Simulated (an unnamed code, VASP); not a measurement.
# Fe in VASP and in the unnamed code

```
CELL_PARAMETERS angstrom
4.16996 0.00000 0.00000
0.00000 3.80341 0.00000
0.00000 0.00000 17.20380
ATOMIC_POSITIONS crystal
Fe 0.99955 0.75000 0.46443
Fe 0.50045 0.25000 0.46443
Fe 0.49955 0.75000 0.53557
Fe 0.00045 0.25000 0.53557
```

Alike in both runs: functional LDA; k mesh 8 × 9 × 1; occupations fermi-dirac, width 0.05 eV; collinear spin.

The unnamed code relaxed the structure, and its values are those at the end. VASP's run is a single point on that final structure, the one shown.

|  | VASP | unnamed code |
| --- | --- | --- |
| version | VASP 6.6.1 | unnamed code |
| potentials or method | VASP PAW LDA potentials, release 64 (Fe) | PAW with the unnamed code's default frozen-core files, scalar-relativistic |
| plane-wave cutoff (eV) | 520 | 420 |
| valence electrons in the cell | 32 | 64 |

```tsv
	VASP	unnamed code	unnamed code less VASP
rms of the force components (eV/Å)	0.117	0.002	-0.1155
net moment per atom (μB)	2.67	2.75	+0.077
size of the moment on the site where the two differ most (μB)	2.54	2.56	+0.018
```

LDA's correlation is that of Perdew and Zunger in VASP and of Perdew and Wang (1992) in the unnamed code. Site moments also hang on the region over which each program counts them. VASP's potentials hold 32 valence electrons a cell and the unnamed code's 64, so a difference there can come from the potentials and not from the codes. The unnamed code's warnings: stress scf threshold loose.

Time and hardware:

- unnamed code: 180 s of wall time on 2 threads of an Intel Xeon Platinum 8488C (Sapphire Rapids), started by `dft run input.yaml --threads 2 --pin off --max-ram 6144MiB --backend cpu --events-out ev --progress --plain --runs-dir out`.

Each time is that of a single run on a host shared with other jobs, which can slow it. The unnamed code's time covers its whole relaxation, of 7 steps. The unnamed code was a development build.
